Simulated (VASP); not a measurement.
Wanted: the native input for a VASP 6.6.1 run.

* Task: single point
* Functional: PBEsol
* Potentials or basis: VASP PAW PBE potentials, release 64 (Sn_d, O)
* Cutoff: 600 eV
* k mesh: 5 × 5 × 7
* Occupations: fermi-dirac, width 0.05 eV
* Spin: no spin polarisation
* Dipole correction: no
* Further INCAR settings: ALGO = Normal; EDIFF = 1e-06; NBANDS = 35

The structure of SnO2 lies in POSCAR:

```
SnO2
1.0
    4.7692497861      0.0000000000      0.0000000000
    0.0000000000      4.7692497861      0.0000000000
    0.0000000000      0.0000000000      3.2119546018
Sn O
2 4
Direct
    0.0000000000      0.0000000000      0.0000000000
    0.5000000000      0.5000000000      0.5000000000
    0.3062834117      0.3062834117      0.0000000000
    0.1937165883      0.8062834117      0.5000000000
    0.6937165883      0.6937165883      0.0000000000
    0.8062834117      0.1937165883      0.5000000000
```

These files were run (other wordings do the same):

INCAR

```
SYSTEM = SnO2
  ALGO = Normal
  EDIFF = 1E-6
  ENCUT = 600
  GGA = PS
  GGA_COMPAT = .FALSE.
  ISIF = 2
  ISMEAR = -1
  LASPH = .TRUE.
  LCHARG = .TRUE.
  LELF = .TRUE.
  LREAL = .FALSE.
  LVHAR = .TRUE.
  LWAVE = .FALSE.
  NBANDS = 35
  NELM = 120
  PREC = Accurate
  SIGMA = 0.05
```

KPOINTS

```
k-points
0
G
  5 5 7
  0 0 0
```

Potentials or basis: VASP PAW PBE potentials, release 64 (Sn_d, O).

The run is started by

```console
$ cat potpaw_PBE.64/Sn_d/POTCAR potpaw_PBE.64/O/POTCAR > POTCAR
$ mpirun -np 1 vasp_std > vasp.out
```

Results of the run:

```json
{
  "Pressure": "0.4 GPa",
  "Largest force": "0.016 eV/Å",
  "Band gap on the k mesh": "0.91 eV"
}
```

Caveat: the PAW data sets were made with another functional, which shifts forces and pressure a little; spin-orbit coupling is left out, which moves the levels of the heavy elements.

Run time: 2.4 min on 1 thread of Intel Xeon 8259CL, on a shared host, peak memory 0.2 GiB.
